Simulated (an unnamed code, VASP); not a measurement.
## One calculation of Ag7B, two programs

```
Ag B
1.0
    -3.23510    3.23510    3.23510
     3.23510   -3.23510    3.23510
     3.23510    3.23510   -3.23510
Ag B
7 1
Direct
  0.00000 0.50000 0.50000
  0.50000 0.50000 0.00000
  0.50000 0.00000 0.50000
  0.00000 0.00000 0.50000
  0.00000 0.50000 0.00000
  0.50000 0.00000 0.00000
  0.50000 0.50000 0.50000
  0.00000 0.00000 0.00000
```

Change from the starting cell: species swapped into the Fe7Co type (Im-3m, No. 229).

Alike in both runs: task relaxation of cell and atoms; functional PBE; k mesh 8 × 8 × 8; occupations gaussian, width 0.1 eV; no spin polarisation.

|  | VASP | unnamed code |
| --- | --- | --- |
| version | VASP 6.6.1 | unnamed code |
| potentials or method | VASP PAW PBE potentials, release 64 (Ag, B) | scalar-relativistic, plane waves, PAW |
| plane-wave cutoff (eV) | 600 | 420 |
| valence electrons in the cell | 80 | 136 |

VASP gave:

```
gap on the k mesh at the Fermi level, each at its own relaxed structure (eV)  : none
relaxed volume (Å³/atom)                                                      : 16.82
relaxed length of the cell vector where the two differ most in proportion (Å) : 5.591
```

**Question.** Which values does the unnamed code return?

**Answer.** gap on the k mesh at the Fermi level, each at its own relaxed structure (eV): none; relaxed volume (Å³/atom): 16.85; relaxed length of the cell vector where the two differ most in proportion (Å): 5.594.

A gap of «none» marks a metal or a gap that the smearing closes. VASP's potentials hold 80 valence electrons a cell and the unnamed code's 136, so a difference there can come from the potentials and not from the codes.

Run times:

- unnamed code: 28 s of wall time on 1 thread of an Intel Xeon Platinum 8488C (Sapphire Rapids), started by `dft run input.yaml --threads 1 --pin off --max-ram 2560MiB --backend cpu --events-out ev --progress --plain --runs-dir out`.

Each time is that of a single run on a shared host, so it is rough. The unnamed code's time covers its whole relaxation, of 4 steps. The unnamed code was a development build. These times show the scale of the cost.
